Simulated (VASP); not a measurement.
# Ga (Cmce) in VASP: relaxation of cell and atoms with LDA

Aim: the relaxation of cell and atoms of Ga with LDA.

All numbers are computed with VASP 6.6.1; they aren't measurements. Logs are shortened: lines on timing, memory, paths and dates and some standing lists are left out, and cuts for length are marked.

## Step 1: The cell of the first run

Symmetry: Cmce, No. 64, orthorhombic system. Conventional cell: a = 4.432 Å, b = 7.598 Å, c = 4.556 Å, α = 90.00°, β = 90.00°, γ = 90.00°. Ga (site symmetry m) has 7 Ga at 2.49 to 2.75 Å within 3.3 Å.

## Step 2: Relaxation of cell and atoms, LDA

The input, INCAR:

```
  PREC = Accurate
  ENCUT = 600
  EDIFF = 1E-6
  ISMEAR = 0
  SIGMA = 0.1
  LREAL = F
  LASPH = T
  NELM = 60
  ALGO = Fast
  ISIF = 3
  LWAVE = F
  LCHARG = F
  IBRION = 2
  NSW = 100
  EDIFFG = -0.002
```

The input, KPOINTS:

```
regular mesh
0
Gamma
  10 10 8
```

The input, POSCAR:

```
Ga
1.0
    2.2160233300     -3.7989918400      0.0000000000
    2.2160233300      3.7989918400      0.0000000000
    0.0000000000      0.0000000000      4.5555035300
Ga
4
Direct
    0.6556957200      0.3443042800      0.4154013900
    0.8443042800      0.1556957200      0.9154013900
    0.3443042800      0.6556957200      0.5845986100
    0.1556957200      0.8443042800      0.0845986100
```

Potentials or basis: VASP PAW LDA potentials, release 64 (Ga_d).

Launch:

```sh
$ cat potpaw_LDA.64/Ga_d/POTCAR > POTCAR
$ mpirun -np 1 vasp_std > vasp.out
```

OUTCAR:

```text
PREC = Accurate
   ENCUT = 600
   EDIFF = 1E-6
   ISMEAR = 0
   LREAL = F
   LASPH = T
   NELM = 60
   ISIF = 3
   IBRION = 2
   NSW = 100
   EDIFFG = -0.002

 ion  position               nearest neighbor table
   1  0.656  0.344  0.415-   3 2.49   4 2.68   4 2.68   2 2.69   2 2.69   3 2.75   3 2.75
   2  0.844  0.156  0.915-   4 2.49   3 2.68   3 2.68   1 2.69   1 2.69   4 2.75   4 2.75
   3  0.344  0.656  0.585-   1 2.49   2 2.68   2 2.68   4 2.69   4 2.69   1 2.75   1 2.75
   4  0.156  0.844  0.085-   2 2.49   1 2.68   1 2.68   3 2.69   3 2.69   2 2.75   2 2.75

  LATTYP: Found a base centered orthorhombic cell.
 ALAT       =     4.4320466600
 B/A-ratio  =     1.7143284498
 C/A-ratio  =     1.0278554987

  Lattice vectors:

 A1 = (   2.2160233300,  -3.7989918400,   0.0000000000)
 A2 = (   2.2160233300,   3.7989918400,   0.0000000000)
 A3 = (   0.0000000000,   0.0000000000,   4.5555035300)

Analysis of symmetry for initial positions (statically):
=====================================================================
 Subroutine PRICEL returns:
 Original cell was already a primitive cell.

 Routine SETGRP: Setting up the symmetry group for a
 base centered orthorhombic supercell.

 Subroutine GETGRP returns: Found  8 space group operations
 (whereof  4 operations were pure point group operations)
 out of a pool of  8 trial point group operations.

The static configuration has the point symmetry C_2h.
 The point group associated with its full space group is D_2h.

Analysis of symmetry for dynamics (positions and initial velocities):
=====================================================================
 Subroutine PRICEL returns:
 Original cell was already a primitive cell.

 Routine SETGRP: Setting up the symmetry group for a
 base centered orthorhombic supercell.

 Subroutine GETGRP returns: Found  8 space group operations
 (whereof  4 operations were pure point group operations)
 out of a pool of  8 trial point group operations.

The dynamic configuration has the point symmetry C_2h.
 The point group associated with its full space group is D_2h.

 Subroutine INISYM returns: Found  8 space group operations
 (whereof  4 operations are pure point group operations),
 and found     1 'primitive' translations

----------------------------------------------------------------------------------------

                                     Primitive cell
[... 111 lines left out ...]
   EFERMI_NEDOS =   21; number of points for ismear=-14 and -15
   IALGO  =     68    algorithm
   IMIX   =      4    mixing-type and parameters
     AMIX     =   0.40;   BMIX     =  1.00
     AMIX_MAG =   1.60;   BMIX_MAG =  1.00
  volume/ion in A,a.u.               =      19.18       129.40
  Fermi-wavevector in a.u.,A,eV,Ry     =   1.438157  2.717722 28.140864  2.068295
  Thomas-Fermi vector in A             =   2.557155
   LORBIT       =      0    0 simple, 1 ext, 2 COOP (PROOUT), +10 PAW based schemes
   GGA     = CA    functional components
   LHFCALC =     F    Hartree Fock is set to
   AEXX    =    0.0000 exact exchange contribution
   IVDW    =     0    specifies the selected vdW correction
   LEPSILON=     F    determine dielectric tensor
   LRPA    =     F    only Hartree local field effects (RPA)
 conjugate gradient relaxation of ions
 non-spin polarized calculation
 RMM-DIIS sequential band-by-band and
 Gauss-broadening in eV      SIGMA  =   0.10
  energy-cutoff  :      600.00
  volume of cell :       76.70
 maximum number of plane-waves:      2582
   NGX = 17   NGY = 17   NGZ = 19

--------------------------------------- Ionic step        1  -------------------------------------------

 number of electron      52.0000028 magnetization

 Free energy of the ion-electron system (eV)
  ---------------------------------------------------
  ext. energy  EPLUGINS =         0.00000000
  ---------------------------------------------------
  free energy    TOTEN  =       -14.39398923 eV

  energy without entropy =      -14.38828452  energy(sigma->0) =      -14.39113688

------------------------ aborting loop because EDIFF is reached ----------------------------------------

  FORCE on cell =-STRESS in cart. coord.  units (eV):
  Direction    XX          YY          ZZ          XY          YZ          ZX
  --------------------------------------------------------------------------------------
  -------------------------------------------------------------------------------------
  Total       -0.9795287     -1.2082162     -1.3770798      0.0000000     -0.0000000      0.0000000
  in kB      -20.4606156    -25.2374909    -28.7647512      0.0000000     -0.0000000      0.0000000
  external PRESSURE =     -24.8209526 kB  Pullay stress =       0.0000000 kB
[... 95 lines left out ...]
  FREE ENERGIE OF THE ION-ELECTRON SYSTEM (eV)
  ---------------------------------------------------
  free  energy   TOTEN  =       -14.4202624134 eV

  energy  without entropy=      -14.4147030840  energy(sigma->0) =      -14.41748275

[... ionic steps 4 to 45 ...]

--------------------------------------- Ionic step       46  -------------------------------------------

 number of electron      51.9999996 magnetization

------------------------ aborting loop because EDIFF is reached ----------------------------------------
[... 71 lines left out ...]
--------------------------------------- Ionic step       48  -------------------------------------------

 number of electron      51.9999996 magnetization

 Free energy of the ion-electron system (eV)
  ---------------------------------------------------
  ext. energy  EPLUGINS =         0.00000000
  ---------------------------------------------------
  free energy    TOTEN  =       -14.42405814 eV

  energy without entropy =      -14.41908648  energy(sigma->0) =      -14.42157231

 E-fermi :   5.2398     XC(G=0): -11.2826

 val. band max:        5.2385833271   @ k =  -0.2000   0.2000   0.5000
 cond. band min:       5.2442187769   @ k =   0.0000   0.0000   0.5000
 fundamental gap:      0.0056354498
 Fermi energy:         5.2398103097

 k-point     1 :       0.0000    0.0000    0.0000
  band No.  band energies     occupation
      1     -10.0062      2.00000
      2     -10.0014      2.00000
      3      -9.9688      2.00000
      4      -9.9478      2.00000
      5      -9.9147      2.00000
      6      -9.8948      2.00000
[... 805 lines left out ...]
     30       7.7993      0.00000
     31       9.9035      0.00000

 [... further k-points ...]
[... 5 lines left out ...]
  --------------------------------------------------------------------------------------
  -------------------------------------------------------------------------------------
  Total        0.0075703      0.0011036     -0.0026803      0.0000000      0.0000000      0.0000000
  in kB        0.1645949      0.0239955     -0.0582763      0.0000000      0.0000000      0.0000000
  external PRESSURE =       0.0434381 kB  Pullay stress =       0.0000000 kB
[... 19 lines left out ...]
  FREE ENERGIE OF THE ION-ELECTRON SYSTEM (eV)
  ---------------------------------------------------
  free  energy   TOTEN  =       -14.4240581431 eV

  energy  without entropy=      -14.4190864796  energy(sigma->0) =      -14.42157231

 reached required accuracy - stopping structural energy minimisation
```

Run time: 39 min. Hardware: 1 thread of Intel Xeon 6975P-C (Granite Rapids), shared host; peak memory 0.42 GiB.

Results:

```
Free energy                           : -14.4241 eV
Relaxed volume                        : 18.42 Å³/atom
Relaxed cell                          : a = 4.355 Å, b = 4.355 Å, c = 4.419 Å, α = 90.00°, β = 90.00°, γ = 118.45°
Space group after relaxing (to 0.1 Å) : Cmce (No. 64)
Energy gained by relaxing             : 7.5 meV/atom
Ionic steps                           : 48
Pressure after relaxing               : 0.0 GPa
Band gap on the k mesh                : zero (bands 26 and 27 overlap by 1.50 eV)
```

The path:
```tsv
step	energy change (eV)	largest force (eV/Å)	pressure (GPa)	volume (Å³)
1	0.0000	0.0334	-2.48	76.70
3	-0.0263	0.0150	0.43	73.27
5	-0.0272	0.0005	0.16	73.39
7	-0.0281	0.0679	0.32	73.35
9	-0.0298	0.0090	-0.11	73.77
11	-0.0298	0.0125	-0.04	73.73
13	-0.0300	0.0070	0.01	73.71
15	-0.0300	0.0064	-0.04	73.82
17	-0.0300	0.0119	-0.09	73.75
19	-0.0300	0.0074	-0.05	73.75
21	-0.0300	0.0107	-0.04	73.74
23	-0.0300	0.0081	-0.03	73.74
25	-0.0300	0.0057	0.08	73.69
27	-0.0300	0.0055	0.00	73.69
29	-0.0301	0.0023	-0.01	73.70
31	-0.0301	0.0014	0.03	73.69
33	-0.0301	0.0027	-0.01	73.69
35	-0.0301	0.0016	-0.11	73.69
37	-0.0301	0.0035	0.00	73.69
39	-0.0301	0.0033	-0.01	73.69
41	-0.0301	0.0039	-0.01	73.70
43	-0.0301	0.0042	-0.01	73.70
45	-0.0301	0.0032	0.00	73.69
47	-0.0301	0.0080	0.00	73.69
48	-0.0301	0.0017	0.00	73.69
```

Final structure:
```yaml
crystal:
  lattice:
    - [2.22836, -3.74166, 0.00000]
    - [2.22836, 3.74166, 0.00000]
    - [0.00000, 0.00000, 4.41907]
  atoms:
    - { symbol: Ga, position: [0.65606, 0.34394, 0.41500] }
    - { symbol: Ga, position: [0.84394, 0.15606, 0.91500] }
    - { symbol: Ga, position: [0.34394, 0.65606, 0.58500] }
    - { symbol: Ga, position: [0.15606, 0.84394, 0.08500] }
```
